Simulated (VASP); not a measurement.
# GaN (P6_3mc) in VASP: electric field gradients with r2SCAN

Aim: the electric field gradients of GaN with r2SCAN.

Everything below comes from runs of VASP 6.6.1. Logs are shortened: lines on timing, memory, paths and dates and some standing lists are left out, and cuts for length are marked.

## Step 1: The cell of the first run

The structure is hexagonal, space group P6_3mc (No. 186). Conventional cell: a = 3.180 Å, b = 3.180 Å, c = 5.166 Å, α = 90.00°, β = 90.00°, γ = 120.00°. Ga (site symmetry 3m) has 4 N at 1.94 to 1.95 Å within 2.6 Å. N (site symmetry 3m) has 4 Ga at 1.94 to 1.95 Å within 2.6 Å.

## Step 2: Electric field gradients, r2SCAN

Contents of POSCAR:

```
GaN
1.0
    3.1800000000      0.0000000000      0.0000000000
   -1.5900000000      2.7539607840      0.0000000000
    0.0000000000      0.0000000000      5.1660000000
Ga N
2 2
Direct
    0.3333333333      0.6666666667      0.0039408788
    0.6666666667      0.3333333333      0.5039408788
    0.3333333333      0.6666666667      0.3810591212
    0.6666666667      0.3333333333      0.8810591212
```

Contents of INCAR.step1:

```
PREC     = Accurate       # precision mode
ENCUT    = 1080           # plane-wave cutoff, eV
ISMEAR   = -1             # smearing method
SIGMA    = 0.02           # smearing width, eV
LREAL    = F              # projectors in reciprocal space
LASPH    = T              # aspherical terms in the spheres
NELM     = 120            # most SCF steps
NBANDS   = 26             # bands
GGA      = PE             # functional
ALGO     = Normal         # electronic algorithm
EDIFF    = 1E-5           # SCF threshold, eV
LWAVE    = T              # write WAVECAR
LCHARG   = F              # write CHGCAR
GGA_COMPAT= F
```

Contents of INCAR.step2:

```
PREC     = Accurate       # precision mode
ENCUT    = 1080           # plane-wave cutoff, eV
EDIFF    = 1E-8           # SCF threshold, eV
ISMEAR   = -1             # smearing method
SIGMA    = 0.02           # smearing width, eV
LREAL    = F              # projectors in reciprocal space
LASPH    = T              # aspherical terms in the spheres
NELM     = 120            # most SCF steps
ALGO     = Normal         # electronic algorithm
ISIF     = 2              # what is computed and relaxed
LWAVE    = F              # write WAVECAR
LCHARG   = F              # write CHGCAR
METAGGA  = R2SCAN         # meta-GGA
LMIXTAU  = T            
LEFG     = T            
NBANDS   = 26             # bands
ISTART   = 1            
GGA_COMPAT= F
```

Contents of KPOINTS:

```
regular mesh
0
Gamma
  11 11 6
```

Potentials or basis: VASP PAW PBE potentials, release 64 (Ga_d, N_h).

The run is started by

```bash
cat potpaw_PBE.64/Ga_d/POTCAR potpaw_PBE.64/N_h/POTCAR > POTCAR
cp INCAR.step1 INCAR
mpirun -np 1 vasp_std > vasp.out
cp INCAR.step2 INCAR
mpirun -np 1 vasp_std > vasp.out
```

OUTCAR:

```text
PREC = Accurate
   ENCUT = 1080
   EDIFF = 1E-8
   ISMEAR = -1
   LREAL = F
   LASPH = T
   NELM = 120
   ISIF = 2
   METAGGA = R2SCAN
   ISTART = 1

 ion  position               nearest neighbor table
   1  0.333  0.667  0.004-   4 1.94   4 1.94   4 1.94   3 1.95
   2  0.667  0.333  0.504-   3 1.94   3 1.94   3 1.94   4 1.95
   3  0.333  0.667  0.381-   2 1.94   2 1.94   2 1.94   1 1.95
   4  0.667  0.333  0.881-   1 1.94   1 1.94   1 1.94   2 1.95

  LATTYP: Found a hexagonal cell.
 ALAT       =     3.1800000000
 C/A-ratio  =     1.6245283019

  Lattice vectors:

 A1 = (   3.1800000000,   0.0000000000,   0.0000000000)
 A2 = (  -1.5900000000,   2.7539607840,   0.0000000000)
 A3 = (   0.0000000000,   0.0000000000,   5.1660000000)

Analysis of symmetry for initial positions (statically):
=====================================================================
 Subroutine PRICEL returns:
 Original cell was already a primitive cell.

 Routine SETGRP: Setting up the symmetry group for a
 hexagonal supercell.

 Subroutine GETGRP returns: Found 12 space group operations
 (whereof  6 operations were pure point group operations)
 out of a pool of 24 trial point group operations.

The static configuration has the point symmetry C_3v.
 The point group associated with its full space group is C_6v.

Analysis of symmetry for dynamics (positions and initial velocities):
=====================================================================
 Subroutine PRICEL returns:
 Original cell was already a primitive cell.

 Routine SETGRP: Setting up the symmetry group for a
 hexagonal supercell.

 Subroutine GETGRP returns: Found 12 space group operations
 (whereof  6 operations were pure point group operations)
 out of a pool of 24 trial point group operations.

The dynamic configuration has the point symmetry C_3v.
 The point group associated with its full space group is C_6v.

 Subroutine INISYM returns: Found 12 space group operations
 (whereof  6 operations are pure point group operations),
 and found     1 'primitive' translations

[... 142 lines left out ...]
  free energy    TOTEN  =       -43.81747084 eV

  energy without entropy =      -43.81747084  energy(sigma->0) =      -43.81747084

 E-fermi :   5.8768     XC(G=0): -12.6876

 val. band max:        5.4550055155   @ k =   0.0000   0.0000   0.0000
 cond. band min:       7.8416129855   @ k =   0.0000   0.0000   0.0000
 fundamental gap:      2.3866074700
 Fermi energy:         5.8767720291

 k-point     1 :       0.0000    0.0000    0.0000
  band No.  band energies     occupation
      1     -11.4029      2.00000
      2     -10.3782      2.00000
      3      -8.3728      2.00000
      4      -8.3572      2.00000
      5      -8.3572      2.00000
      6      -8.2872      2.00000
[... 685 lines left out ...]
     25      17.3461      0.00000
     26      18.8254      0.00000

 [... further k-points ...]

------------------------ aborting loop because EDIFF is reached ----------------------------------------

  FORCE on cell =-STRESS in cart. coord.  units (eV):
  Direction    XX          YY          ZZ          XY          YZ          ZX
  --------------------------------------------------------------------------------------
  -------------------------------------------------------------------------------------
  Total        0.5468904      0.5468904      0.7599731      0.0000000     -0.0000000      0.0000000
  in kB       19.3674127     19.3674127     26.9134580      0.0000000     -0.0000000      0.0000000
  external PRESSURE =      21.8827611 kB  Pullay stress =       0.0000000 kB

 VOLUME and BASIS-vectors are now :
 -----------------------------------------------------------------------------
  energy-cutoff  :     1080.00
  volume of cell :       45.24
      direct lattice vectors                 reciprocal lattice vectors
     3.180000000  0.000000000  0.000000000     0.314465409  0.181556688  0.000000000
    -1.590000000  2.753960784  0.000000000     0.000000000  0.363113377  0.000000000
     0.000000000  0.000000000  5.166000000     0.000000000  0.000000000  0.193573364

 POSITION                                       TOTAL-FORCE (eV/Angst)
 -----------------------------------------------------------------------------------
     -0.00000      1.83597      0.02036        -0.000000      0.000000     -0.000687
      1.59000      0.91799      2.60336         0.000000     -0.000000     -0.000687
     -0.00000      1.83597      1.96855         0.000000     -0.000000      0.000687
      1.59000      0.91799      4.55155        -0.000000      0.000000      0.000687
 -----------------------------------------------------------------------------------
    total drift:                               -0.000000      0.000000      0.012145

  FREE ENERGIE OF THE ION-ELECTRON SYSTEM (eV)
  ---------------------------------------------------
  free  energy   TOTEN  =       -43.8174708438 eV

  energy  without entropy=      -43.8174708438  energy(sigma->0) =      -43.81747084

 Electric field gradients (V/A^2)
---------------------------------------------------------------------
 ion       V_xx      V_yy      V_zz      V_xy      V_xz      V_yz
---------------------------------------------------------------------
   1      -2.203    -2.202     4.406     0.001     0.000    -0.000
   2      -2.203    -2.202     4.406     0.001    -0.000     0.000
   3      -0.200    -0.200     0.400     0.000     0.000    -0.000
   4      -0.200    -0.200     0.400     0.000    -0.000     0.000
---------------------------------------------------------------------

 Electric field gradients after diagonalization (V/A^2)
 (convention: |V_zz| > |V_xx| > |V_yy|)
----------------------------------------------------------------------
 ion       V_xx      V_yy      V_zz     asymmetry (V_yy - V_xx)/ V_zz
----------------------------------------------------------------------
   1      -2.204    -2.202     4.406       0.000
   2      -2.204    -2.202     4.406       0.000
   3      -0.200    -0.200     0.400       0.001
   4      -0.200    -0.200     0.400       0.001
----------------------------------------------------------------------

           NMR quadrupolar parameters

 Cq : quadrupolar parameter    Cq=e*Q*V_zz/h
 eta: asymmetry parameters     (V_yy - V_xx)/ V_zz
 Q  : nuclear electric quadrupole moment in mb (millibarn)
----------------------------------------------------------------------
 ion       Cq(MHz)       eta       Q (mb)
----------------------------------------------------------------------
   1       0.011       0.000       1.000
   2       0.011       0.000       1.000
   3       0.001       0.001       1.000
   4       0.001       0.001       1.000
----------------------------------------------------------------------
```

OUTCAR.step1:

```text
PREC = Accurate
   ENCUT = 1080
   ISMEAR = -1
   LREAL = F
   LASPH = T
[... 926 lines left out ...]
     -0.00000      1.83597      0.02036         0.000000     -0.000000      0.000666
      1.59000      0.91799      2.60336        -0.000000      0.000000      0.000666
     -0.00000      1.83597      1.96855         0.000000      0.000000     -0.000666
      1.59000      0.91799      4.55155         0.000000      0.000000     -0.000666
 -----------------------------------------------------------------------------------
    total drift:                               -0.000000      0.000000      0.000025

  FREE ENERGIE OF THE ION-ELECTRON SYSTEM (eV)
  ---------------------------------------------------
  free  energy   TOTEN  =       -24.3028951838 eV

  energy  without entropy=      -24.3028951838  energy(sigma->0) =      -24.30289518
```

Run time: 10 min. Hardware: 1 thread of Intel Xeon Platinum 8488C (Sapphire Rapids), shared host; peak memory 0.41 GiB.

What came out:

* Free energy: -43.8175 eV
* Pressure: 2.2 GPa
* Band gap on the k mesh: 2.39 eV
* Largest electric field gradient by atom: Ga +4.4; N +0.4 V/Å²

Electric field gradients, principal values (V/Å²):
| atom | least | middle | greatest (by size) |
| --- | --- | --- | --- |
| 1 Ga | -2.202 | -2.204 | 4.406 |
| 2 Ga | -2.202 | -2.204 | 4.406 |
| 3 N | -0.200 | -0.200 | 0.400 |
| 4 N | -0.200 | -0.200 | 0.400 |

Caveat: without QUAD_EFG the Cq values of the log hold for a quadrupole moment of 1 mb, not for the nuclei; the PAW data sets were made with another functional, which shifts forces and pressure a little.
